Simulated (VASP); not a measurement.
The system is LiSe3.

```
Li Se
1.0
     3.75816    0.00000    0.00000
    -1.87908    3.25466    0.00000
     0.00000    0.00000    7.78082
Li Se
1 3
Direct
  0.00000 0.00000 0.50000
  0.66667 0.33333 0.68149
  0.66667 0.33333 0.31851
  0.66667 0.33333 0.00000
```

The cell was generated, and may not be a known phase.

| Quantity | Value |
| --- | --- |
| Program | VASP 6.6.1 |
| Task | relaxation of cell and atoms |
| Functional | PBE |
| Potentials or basis | VASP PAW PBE potentials, release 64 (Li_sv, Se) |
| Cutoff | 600 eV |
| k mesh | 12 × 12 × 6 |
| Occupations | gaussian, width 0.1 eV |
| Spin | no spin polarisation |

At the start: pressure -1.1 GPa; volume 23.79 Å³/atom.

Task: How do energy, volume and symmetry change on relaxing?

Result: Over 9 steps the energy falls by 32.2 meV/atom and the volume is 25.41 Å³/atom (+6.8 %); space group P-6m2 (No. 187, to 0.1 Å) before and after.

Step by step:
| step | energy change (eV) | largest force (eV/Å) | pressure (GPa) | volume (Å³) |
| --- | --- | --- | --- | --- |
| 1 | 0.0000 | 0.0273 | -1.06 | 95.17 |
| 2 | -0.0579 | 0.4852 | 1.69 | 92.96 |
| 3 | -0.0587 | 0.4346 | 1.34 | 93.19 |
| 4 | -0.0940 | 0.3359 | 1.40 | 95.03 |
| 5 | -0.1085 | 0.1663 | 1.65 | 96.92 |
| 6 | -0.1258 | 0.1158 | -0.15 | 100.60 |
| 7 | -0.1266 | 0.0731 | 0.13 | 99.96 |
| 8 | -0.1277 | 0.0510 | 0.08 | 100.45 |
| 9 | -0.1287 | 0.0026 | -0.02 | 101.63 |

Final structure:
```
CELL_PARAMETERS angstrom
3.96314 0.00000 0.00000
-1.98157 3.43218 0.00000
0.00000 0.00000 7.47165
ATOMIC_POSITIONS crystal
Li 0.00000 0.00000 0.50000
Se 0.66667 0.33333 0.67423
Se 0.66667 0.33333 0.32577
Se 0.66667 0.33333 0.00000
```

Caveat: the cutoff is under 1.25 times the usual one of these potentials, so pressure, stress and relaxed cells hold a basis-set (Pulay) error; an odd number of electrons without spin polarisation forces a metal; a magnetic or distorted state may lie lower.

Run time: the PBE cell relaxation behind this (4 atoms in its input) took 4.4 min (wall time) on one MPI rank of Intel Xeon 6975P-C (Granite Rapids). Launch command: `mpirun -np 1 vasp_std > vasp.out`. The host was shared with other jobs, which can slow a run.
